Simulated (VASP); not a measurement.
# Ga4As3P (Amm2) in VASP: single point with PBE

Aim: the single point of Ga4As3P with PBE.

Program: VASP 6.6.1. These are calculated values, not measurements. Logs are shortened: lines on timing, memory, paths and dates and some standing lists are left out, and cuts for length are marked.

## (1) The cell of the first run

It takes space group Amm2 (No. 38, orthorhombic). Conventional cell: a = 4.019 Å, b = 8.039 Å, c = 11.371 Å, α = 90.00°, β = 90.00°, γ = 90.00°. Within 3.2 Å of Ga (site symmetry m) lie 1 P at 2.41 Å and 3 As at 2.48 Å. Ga (site symmetry mm2) has 2 P at 2.43 Å and 2 As at 2.49 Å within 3.2 Å. Ga (site symmetry mm2) has 4 As at 2.46 Å within 3.2 Å. Within 3.2 Å of P (site symmetry mm2) lie 4 Ga at 2.41 to 2.43 Å. As (site symmetry m) has 4 Ga at 2.46 to 2.49 Å within 3.2 Å. Within 3.3 Å of As (site symmetry mm2) lie 4 Ga at 2.46 to 2.48 Å.

## (2) Single point, PBE

Input file INCAR:

```
SYSTEM = Ga4As3P
ALGO = Normal
EDIFF = 1E-6
ENCUT = 520
GGA = PE
ISIF = 2
ISMEAR = 0
LASPH = .TRUE.
LCHARG = .TRUE.
LELF = .TRUE.
LREAL = .FALSE.
LVHAR = .TRUE.
LWAVE = .FALSE.
NBANDS = 46
NELM = 80
PREC = Accurate
SIGMA = 0.01
```

Input file KPOINTS:

```
k-points
0
G
  10 6 6
  0 0 0
```

Input file POSCAR:

```
Ga4As3P
1.0
    4.0188719614      0.0000000000      0.0000000000
    0.0000000000      4.0197177827      5.6853522057
    0.0000000000     -4.0197177827      5.6853522057
Ga P As
4 1 3
Direct
    0.0000000000      0.5076040833      0.9969998004
    0.5000000000      0.9952407913      0.9952407913
    0.5000000000      0.5002590572      0.5002590572
    0.0000000000      0.9969998004      0.5076040833
    0.0000000000      0.8750224513      0.8750224513
    0.5000000000      0.3748490527      0.8752288004
    0.0000000000      0.3747969633      0.3747969633
    0.5000000000      0.8752288004      0.3748490527
```

Potentials or basis: VASP PAW PBE potentials, release 64 (Ga_d, P, As).

Launch:

```
$ cat potpaw_PBE.64/Ga_d/POTCAR potpaw_PBE.64/P/POTCAR potpaw_PBE.64/As/POTCAR > POTCAR
$ mpirun -np 1 vasp_std > vasp.out
```

OUTCAR:

```text
SYSTEM = Ga4As3P
   EDIFF = 1E-6
   ENCUT = 520
   GGA = PE
   ISIF = 2
   ISMEAR = 0
   LASPH = .TRUE.
   LREAL = .FALSE.
   NELM = 80
   PREC = Accurate

 ion  position               nearest neighbor table
   1  0.000  0.508  0.997-   5 2.41   6 2.48   6 2.48   7 2.48
   2  0.500  0.995  0.995-   5 2.43   5 2.43   8 2.49   6 2.49
   3  0.500  0.500  0.500-   6 2.46   8 2.46   7 2.46   7 2.46
   4  0.000  0.997  0.508-   5 2.41   8 2.48   8 2.48   7 2.48
   5  0.000  0.875  0.875-   1 2.41   4 2.41   2 2.43   2 2.43
   6  0.500  0.375  0.875-   3 2.46   1 2.48   1 2.48   2 2.49
   7  0.000  0.375  0.375-   3 2.46   3 2.46   4 2.48   1 2.48
   8  0.500  0.875  0.375-   3 2.46   4 2.48   4 2.48   2 2.49

  LATTYP: Found a base centered orthorhombic cell.
 ALAT       =     8.0394355654
 B/A-ratio  =     1.4143660110
 C/A-ratio  =     0.4998947910

  Lattice vectors:

 A1 = (   0.0000000000,   4.0197177827,  -5.6853522057)
 A2 = (   0.0000000000,   4.0197177827,   5.6853522057)
 A3 = (   4.0188719614,   0.0000000000,   0.0000000000)

Analysis of symmetry for initial positions (statically):
=====================================================================
 Subroutine PRICEL returns:
 Original cell was already a primitive cell.

 Routine SETGRP: Setting up the symmetry group for a
 base centered orthorhombic supercell.

 Subroutine GETGRP returns: Found  4 space group operations
 (whereof  4 operations were pure point group operations)
 out of a pool of  8 trial point group operations.

The static configuration has the point symmetry C_2v.

Analysis of symmetry for dynamics (positions and initial velocities):
=====================================================================
 Subroutine PRICEL returns:
 Original cell was already a primitive cell.

 Routine SETGRP: Setting up the symmetry group for a
 base centered orthorhombic supercell.

 Subroutine GETGRP returns: Found  4 space group operations
 (whereof  4 operations were pure point group operations)
 out of a pool of  8 trial point group operations.

The dynamic configuration has the point symmetry C_2v.

 Subroutine INISYM returns: Found  4 space group operations
 (whereof  4 operations are pure point group operations),
 and found     1 'primitive' translations

----------------------------------------------------------------------------------------

                                     Primitive cell

  volume of cell :     183.6907

  direct lattice vectors                    reciprocal lattice vectors
     4.018871961  0.000000000  0.000000000     0.248826041  0.000000000  0.000000000
     0.000000000  4.019717783  5.685352206     0.000000000  0.124386842  0.087945299
     0.000000000 -4.019717783  5.685352206     0.000000000 -0.124386842  0.087945299

  length of vectors
     4.018871961  6.962855790  6.962855790     0.248826041  0.152336673  0.152336673

  position of ions in fractional coordinates (direct lattice)
     0.000000000  0.507604083  0.996999800
     0.500000000  0.995240791  0.995240791
     0.500000000  0.500259057  0.500259057
     0.000000000  0.996999800  0.507604083
     0.000000000  0.875022451  0.875022451
     0.500000000  0.374849053  0.875228800
     0.000000000  0.374796963  0.374796963
     0.500000000  0.875228800  0.374849053

  ion indices of the primitive-cell ions
   primitive index   ion index
                 1           1
                 2           2
                 3           3
                 4           4
                 5           5
                 6           6
                 7           7
                 8           8

----------------------------------------------------------------------------------------

 KPOINTS: k-points

Automatic generation of k-mesh.
 Grid dimensions read from file:
 generate k-points for:   10    6    6

 Generating k-lattice:

  Cartesian coordinates                     Fractional coordinates (reciprocal lattice)
     0.024882604  0.000000000  0.000000000     0.100000000  0.000000000  0.000000000
     0.000000000  0.020731140  0.014657550     0.000000000  0.166666667  0.000000000
     0.000000000 -0.020731140  0.014657550     0.000000000  0.000000000  0.166666667

  Length of vectors
     0.024882604  0.025389446  0.025389446

  Shift w.r.t. Gamma in fractional coordinates (k-lattice)
     0.000000000  0.000000000  0.000000000

 Subroutine IBZKPT returns following result:
 ===========================================

 Found     78 irreducible k-points:

 Following reciprocal coordinates:
            Coordinates               Weight
  0.000000  0.000000  0.000000      1.000000
  0.100000  0.000000  0.000000      2.000000
  0.200000  0.000000  0.000000      2.000000
  0.300000  0.000000  0.000000      2.000000
  0.400000  0.000000  0.000000      2.000000
  0.500000  0.000000  0.000000      1.000000
[... 16 lines left out ...]
  0.400000  0.500000  0.000000      4.000000
  0.500000  0.500000  0.000000      2.000000
 [... further k-points ...]
   k-points           NKPTS =     78   k-points in BZ     NKDIM =     78   number of bands    NBANDS=     46
   number of dos      NEDOS =    301   number of ions     NIONS =      8
   total plane-waves  NPLWV =  87480
   dimension x,y,z NGX =    30 NGY =   54 NGZ =   54
   dimension x,y,z NGXF=    60 NGYF=  108 NGZF=  108
   ions per type =               4   1   3
   NGX,Y,Z   is equivalent  to a cutoff of  12.41, 12.89, 12.89 a.u.
   NGXF,Y,Z  is equivalent  to a cutoff of  24.82, 25.79, 25.79 a.u.
 SYSTEM =  Ga4As3P
   PREC   = accura    normal or accurate (medium, high low for compatibility)
   ISTART =      0    job   : 0-new  1-cont  2-samecut
   ICHARG =      2    charge: 1-file 2-atom 10-const
   ISPIN  =      1    spin polarized calculation?
   LNONCOLLINEAR =      F non collinear calculations
   LSORBIT =      F    spin-orbit coupling
   LASPH  =      T    aspherical Exc in radial PAW
   ENCUT  =  520.0 eV  38.22 Ry    6.18 a.u.   7.47 12.95 12.95*2*pi/ulx,y,z
   NELM   =     80;   NELMIN=  2; NELMDL= -5     # of ELM steps
   EDIFF  = 0.1E-05   stopping-criterion for ELM
   LREAL  =      F    real-space projection
   EDIFFG = 0.1E-04   stopping-criterion for IOM
   NSW    =      0    number of steps for IOM
   IBRION =     -1    ionic relax: 0-MD 1-quasi-New 2-CG
   NFREE  =      0    steps in history (QN), initial steepest desc. (CG)
   ISIF   =      2    stress and relaxation
   ISYM   =      2    0-nonsym 1-usesym 2-fastsym
   POTIM  = 0.5000    time-step for ionic-motion
   TEBEG  =    0.0;   TEEND  =   0.0 temperature during run
   PSTRESS=    0.0 pullay stress
   NELECT =      72.0000    total number of electrons
   NUPDOWN=      -1.0000    fix difference up-down
   EMIN   =  10.00;   EMAX   =-10.00  energy-range for DOS
   EFERMI =   0.00;   METHOD = LEGACY
   ISMEAR =     0;   SIGMA  =   0.01  broadening in eV -4-tet -1-fermi 0-gaus
   EFERMI_NEDOS =   21; number of points for ismear=-14 and -15
   IALGO  =     38    algorithm
   IMIX   =      4    mixing-type and parameters
     AMIX     =   0.40;   BMIX     =  1.00
     AMIX_MAG =   1.60;   BMIX_MAG =  1.00
  volume/ion in A,a.u.               =      22.96       154.95
  Fermi-wavevector in a.u.,A,eV,Ry     =   1.198091  2.264065 19.530117  1.435423
  Thomas-Fermi vector in A             =   2.333989
   LORBIT       =      0    0 simple, 1 ext, 2 COOP (PROOUT), +10 PAW based schemes
   GGA     = PE    functional components
   LHFCALC =     F    Hartree Fock is set to
   AEXX    =    0.0000 exact exchange contribution
   IVDW    =     0    specifies the selected vdW correction
   LEPSILON=     F    determine dielectric tensor
   LRPA    =     F    only Hartree local field effects (RPA)
 non-spin polarized calculation
 Gauss-broadening in eV      SIGMA  =   0.01
  energy-cutoff  :      520.00
  volume of cell :      183.69
 maximum number of plane-waves:      4977
 NGX is ok and might be reduce to    30

 number of electron      72.0000018 magnetization

 Free energy of the ion-electron system (eV)
  ---------------------------------------------------
  ext. energy  EPLUGINS =         0.00000000
  ---------------------------------------------------
  free energy    TOTEN  =       -33.89370556 eV

  energy without entropy =      -33.89370556  energy(sigma->0) =      -33.89370556

 E-fermi :   3.8117     XC(G=0):  -9.4551

 val. band max:        3.7423182487   @ k =   0.0000   0.0000   0.0000
 cond. band min:       4.1854553267   @ k =   0.0000   0.0000   0.0000
 fundamental gap:      0.4431370780
 Fermi energy:         3.8117209490

 k-point     1 :       0.0000    0.0000    0.0000
  band No.  band energies     occupation
      1     -11.1125      2.00000
      2     -11.0901      2.00000
      3     -11.0435      2.00000
      4     -11.0416      2.00000
      5     -11.0051      2.00000
      6     -10.9965      2.00000
[... 38 lines left out ...]
     45       8.2573      0.00000
     46       8.2959      0.00000

 k-point     2 :       0.1000    0.0000    0.0000
  band No.  band energies     occupation
      1     -11.1107      2.00000
      2     -11.0903      2.00000
      3     -11.0504      2.00000
      4     -11.0366      2.00000
      5     -11.0032      2.00000
      6     -10.9958      2.00000
[... 38 lines left out ...]
     45       8.1029      0.00000
     46       8.2115      0.00000

 k-point     3 :       0.2000    0.0000    0.0000
  band No.  band energies     occupation
      1     -11.1070      2.00000
      2     -11.0910      2.00000
      3     -11.0594      2.00000
      4     -11.0318      2.00000
      5     -10.9987      2.00000
      6     -10.9980      2.00000
[... 1018 lines left out ...]
     45       9.2725      0.00000
     46       9.5435      0.00000

 k-point    24 :       0.5000    0.5000    0.0000
  band No.  band energies     occupation
      1     -11.1087      2.00000
      2     -11.0979      2.00000
      3     -11.0709      2.00000
      4     -11.0297      2.00000
      5     -11.0124      2.00000
      6     -11.0002      2.00000
[... 38 lines left out ...]
     45       9.7077      0.00000
     46       9.9103      0.00000

 [... further k-points ...]
[... 5 lines left out ...]
  --------------------------------------------------------------------------------------
  -------------------------------------------------------------------------------------
  Total        0.1728078      0.1673736      0.1684487      0.0000000      0.0000000      0.0000000
  in kB        1.5072552      1.4598578      1.4692344      0.0000000      0.0000000      0.0000000
  external PRESSURE =       1.4787825 kB  Pullay stress =       0.0000000 kB

 VOLUME and BASIS-vectors are now :
 -----------------------------------------------------------------------------
  energy-cutoff  :      520.00
  volume of cell :      183.69
      direct lattice vectors                 reciprocal lattice vectors
     4.018871961  0.000000000  0.000000000     0.248826041  0.000000000  0.000000000
     0.000000000  4.019717783  5.685352206     0.000000000  0.124386842  0.087945299
     0.000000000 -4.019717783  5.685352206     0.000000000 -0.124386842  0.087945299

 POSITION                                       TOTAL-FORCE (eV/Angst)
 -----------------------------------------------------------------------------------
      0.00000     -1.96723      8.55420         0.000000      0.010380      0.006821
      2.00944      0.00000     11.31659         0.000000     -0.000000     -0.012596
      2.00944      0.00000      5.68830         0.000000     -0.000000      0.000710
      0.00000      1.96723      8.55420         0.000000     -0.010380      0.006821
      0.00000      0.00000      9.94962         0.000000     -0.000000     -0.001794
      2.00944     -2.01139      7.10713         0.000000      0.000076      0.000079
      0.00000      0.00000      4.26171         0.000000     -0.000000     -0.000119
      2.00944      2.01139      7.10713         0.000000     -0.000076      0.000079
 -----------------------------------------------------------------------------------
    total drift:                                0.000000     -0.000000     -0.000642

  FREE ENERGIE OF THE ION-ELECTRON SYSTEM (eV)
  ---------------------------------------------------
  free  energy   TOTEN  =       -33.8937055590 eV

  energy  without entropy=      -33.8937055590  energy(sigma->0) =      -33.89370556
```

Wall time 18 min (1 thread of Intel Xeon (Emerald Rapids), shared host); peak memory 0.64 GiB.

What came out:

```yaml
Free_energy: -33.8937 eV
Pressure: 0.1 GPa
Largest_force: 0.013 eV/Å
Band_gap_on_the_k_mesh: 0.44 eV
```

Forces on the atoms (eV/Å):
```
Ga   0.000  0.010  0.007
Ga   0.000  0.000 -0.013
Ga   0.000  0.000  0.001
Ga   0.000 -0.010  0.007
P    0.000  0.000 -0.002
As   0.000  0.000  0.000
As   0.000  0.000  0.000
As   0.000  0.000  0.000
```

Levels at points of the mesh, in eV from the valence-band top:
```
           k point  band 32  band 33  band 34  band 35  band 36  band 37  band 38  band 39  band 40  band 41
(0.00, 0.00, 0.00)    -1.12    -0.97    -0.03    -0.02     0.00     0.44     0.98     0.99     1.54     1.67
(0.50, 0.00, 0.00)    -3.21    -3.20    -3.11    -1.33    -1.05     2.57     2.80     4.38     4.39     4.60
(0.00, 0.50, 0.00)    -1.85    -0.84    -0.77    -0.53    -0.53     1.29     1.55     2.10     2.33     4.42
(0.50, 0.50, 0.00)    -3.03    -2.17    -1.99    -1.87    -1.84     2.01     2.17     2.32     2.35     4.43
(0.00, 0.50, 0.50)    -1.76    -1.51    -1.50    -1.21    -1.05     1.85     2.10     2.59     2.81     3.19
(0.50, 0.50, 0.50)    -2.52    -1.25    -1.11    -1.10    -0.97     0.95     1.00     1.41     1.67     1.67
```

Caveat: semilocal functionals underestimate gaps, and a narrow one can read as zero.
